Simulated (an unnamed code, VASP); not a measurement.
C in VASP and in the unnamed code

INCAR

```
SYSTEM = C
ALGO = Normal ; EDIFF = 1E-7
EDIFFG = -0.01 ; ENCUT = 1300
GGA = PS ; GGA_COMPAT = .FALSE.
IBRION = 2 ; ISIF = 3
ISMEAR = -1 ; LASPH = .TRUE.
LCHARG = .FALSE. ; LREAL = .FALSE.
LWAVE = .FALSE. ; NELM = 120
NELMIN = 4 ; NSW = 80
PREC = Accurate ; SIGMA = 0.1
```

The input KPOINTS:

```
k-points
0
G
  17 17 9
  0 0 0
```

Contents of POSCAR:

```
C
1.0
    2.1071951087      0.0000000000      0.0000000000
   -1.0535975543      1.8248844949      0.0000000000
    0.0000000000      0.0000000000      3.4410496125
C
2
Direct
    0.3333333333      0.6666666667      0.2500000000
    0.6666666667      0.3333333333      0.7500000000
```

Input for the unnamed code:

```yaml
crystal:
  lattice:
    - [2.1071951087, 0.0, 0.0]
    - [-1.0535975543, 1.8248844949, 0.0]
    - [0.0, 0.0, 3.4410496125]
  atoms:
    - { symbol: C, position: [0.3333333333, 0.6666666667, 0.25] }
    - { symbol: C, position: [0.6666666667, 0.3333333333, 0.75] }
hamiltonian:
  xc: pbesol
  pseudopotentials:
    kind: paw
    paw:
      C: "pseudopotentials/C.paw"
basis:
  ecutwfc: 420
  fft_grid_basis: typed
kpoints:
  mp_grid: { grid: [17, 17, 9], shift: [0, 0, 0] }
magnetization:
  spin_polarized: false
scf:
  occupations: { method: fermi_dirac, width: 0.1 }
relax:
  max_steps: 60
  f_tol: 0.01
  cell: {}
```

Alike in both runs: task relaxation of cell and atoms; functional PBEsol; k mesh 17 × 17 × 9; occupations fermi-dirac, width 0.1 eV; no spin polarisation.

```csv
,VASP,unnamed code
version,VASP 6.6.1,unnamed code
potentials or method,"VASP PAW PBE potentials, release 64 (C_h)","plane waves (420 eV) with PAW, scalar-relativistic"
plane-wave cutoff (eV),1300,420
valence electrons in the cell,8,8
```

The unnamed code gave:

```
relaxed volume (Å³/atom)                                                      : 8.55
relaxed length of the cell vector where the two differ most in proportion (Å) : 6.757
```

Question: Which values does VASP return?

Answer: Relaxed volume (Å³/atom): 6.99; relaxed length of the cell vector where the two differ most in proportion (Å): 5.546.

VASP's potentials were made for PBE, not for PBEsol, and the unnamed code warns of the same on its side. One of these differences is far larger than is usual between the two programs; its cause wasn't traced.
